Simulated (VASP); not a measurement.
A run of VASP 6.6.1:

Contents of INCAR:

```
SYSTEM = Al
PREC = Accurate ; ENCUT = 520
EDIFF = 1E-6 ; ISMEAR = -1
SIGMA = 0.1 ; LREAL = .FALSE.
LASPH = .TRUE. ; NELM = 80
ALGO = Normal ; ISIF = 2
LWAVE = .FALSE. ; LCHARG = .FALSE.
LDIPOL = .TRUE. ; IDIPOL = 3
DIPOL = 0.5 0.5 0.500 ; GGA = PS
IBRION = 2 ; NSW = 60
EDIFFG = -0.01
```

File KPOINTS:

```
Automatic mesh
0
G
  15 15 1
  0 0 0
```

Contents of POSCAR:

```
Al
1.0
    2.8395982910      0.0000000000      0.0000000000
   -1.4197991455      2.4591642566      0.0000000000
    0.0000000000      0.0000000000     25.2741000000
Al
5
Direct
    0.8333333330      0.1666666670      0.3165297840
    0.1666666670      0.8333333330      0.4082648917
    0.5000000000      0.5000000000      0.5000000000
    0.8333333330      0.1666666670      0.5917351083
    0.1666666670      0.8333333330      0.6834702160
```

Potentials or basis: VASP PAW PBE potentials, release 64 (Al).

Command:

```console
$ cat potpaw_PBE.64/Al/POTCAR > POTCAR
$ mpirun -np 1 vasp_std > vasp.out
```

Hardware: 1 thread of Intel Xeon 8481C (shared host).

Question: How long does it take, and how much memory?

Answer: It took 3.6 min on 1 thread of Intel Xeon 8481C, with other jobs on the host, peak memory 0.33 GiB. Counts: scf iterations 49, k points 27, ion steps 6.
